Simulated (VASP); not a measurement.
Input of a VASP 6.6.1 run:

Contents of INCAR:

```
SYSTEM = Ag
ALGO = Normal
EDIFF = 1E-6
ENCUT = 400
GGA_COMPAT = .FALSE.
ISIF = 2
ISMEAR = 1
LASPH = .TRUE.
LCHARG = .FALSE.
LREAL = .FALSE.
LWAVE = .FALSE.
NBANDS = 96
NELM = 120
PREC = Accurate
SIGMA = 0.1
```

The input KPOINTS:

```
k-points
0
G
  3 3 3
  0 0 0
```

POSCAR

```
Ag
1.0
   -4.1487451000      4.1487451000      4.1487451000
    4.1487451000     -4.1487451000      4.1487451000
    4.1487451000      4.1487451000     -4.1487451000
Ag
15
Direct
    0.1238199500      0.2487006100      0.1243708000
   -0.0232849300      0.2487104200      0.7205328600
    0.0171104400      0.5000117400      0.4821586400
    0.0007234800      0.7489323700      0.2476302400
    0.2318033700     -0.0029021800      0.7651528800
    0.2737449700      0.2487121500      0.5279485500
    0.2488557400      0.7485718300     -0.0005751200
    0.4874738400     -0.0263986100      0.4856532300
    0.5276818600      0.2487152100      0.2716781300
    0.4834098600      0.5003179300      0.0167620400
    0.5005062100      0.7484935900      0.7474082900
    0.7657970800     -0.0025963100      0.2308534900
    0.7207145500      0.2487127700     -0.0255898000
    0.7625883100      0.5238292100      0.7607688800
    0.7489924700      0.7488483700      0.4995586700
```

Potentials or basis: VASP PAW LDA potentials, release 64 (Ag).

Launch:

```console
$ cat potpaw_LDA.64/Ag/POTCAR > POTCAR
$ mpirun -np 1 vasp_std > vasp.out
```

Q: Estimate the largest force.

A: 0.109 eV/Å.

Q: What does it give for the band gap on the k mesh?

A: Zero (an odd number of electrons rules out a gap without spin polarisation).

Stress tensor (GPa, compression positive):
```
-11.54  -0.01   0.03
 -0.01  -9.70   0.01
  0.03   0.01 -11.54
```

Run time: the LDA single point behind this (15 atoms in its input) took 5.6 min of wall time on one MPI rank of virtual AMD Turin. The host was shared, so the time is rough.
